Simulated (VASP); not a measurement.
A run of VASP 6.6.1 is set up as follows.

INCAR

```
PREC     = Accurate       # precision mode
ENCUT    = 400            # plane-wave cutoff, eV
EDIFF    = 1E-6           # SCF threshold, eV
ISMEAR   = 0              # smearing method
SIGMA    = 0.05           # smearing width, eV
LREAL    = F              # projectors in reciprocal space
LASPH    = T              # aspherical terms in the spheres
NELM     = 120            # most SCF steps
ALGO     = Normal         # electronic algorithm
ISIF     = 2              # what is computed and relaxed
LWAVE    = F              # write WAVECAR
LCHARG   = F              # write CHGCAR
LDIPOL   = T            
IDIPOL   = 3            
DIPOL    = 0.5 0.5 0.388
GGA      = PE             # functional
IVDW     = 12             # dispersion correction
NBANDS   = 26             # bands
GGA_COMPAT= F            
NELMDL   = -8
```

The input KPOINTS:

```
Automatic mesh
0
Gamma
  6 6 1
```

File POSCAR:

```
InAs
1.0
    4.3353547912      0.0000000000      0.0000000000
   -2.1676773956      3.7545273836      0.0000000000
    0.0000000000      0.0000000000     18.8390652132
In As
2 2
Direct
    0.3333333333      0.6666666667      0.2744049425
    1.1111111111      0.5555555556      0.5376628351
    0.6666666667      0.3333333333      0.2388653550
    0.7777777778      0.8888888889      0.5021232476
```

Potentials or basis: VASP PAW PBE potentials, release 64 (In_d, As).

Run with:

```sh
$ cat potpaw_PBE.64/In_d/POTCAR potpaw_PBE.64/As/POTCAR > POTCAR
$ mpirun -np 1 vasp_std > vasp.out
```

Q: Estimate the dispersion energy per atom.

A: -0.169 eV.

Q: Predict the largest force.

A: 0.128 eV/Å.

Q: What does it give for the band gap on the k mesh?

A: 0.09 eV.

Forces on the atoms (eV/Å):
```
In   0.014  0.008  0.127
In  -0.008 -0.004 -0.033
As  -0.005 -0.003 -0.003
As  -0.002 -0.001 -0.091
```

Caveat: the cell differs from its parent crystal (layers slid over each other); semilocal functionals underestimate gaps, and a narrow one can read as zero; spin-orbit coupling is left out, which moves the levels of the heavy elements.

The PBE+D3(BJ) single point behind this (4 atoms in its input) took 1.9 min on one MPI rank of Intel Xeon 8481C. The host was shared, so the time is rough.
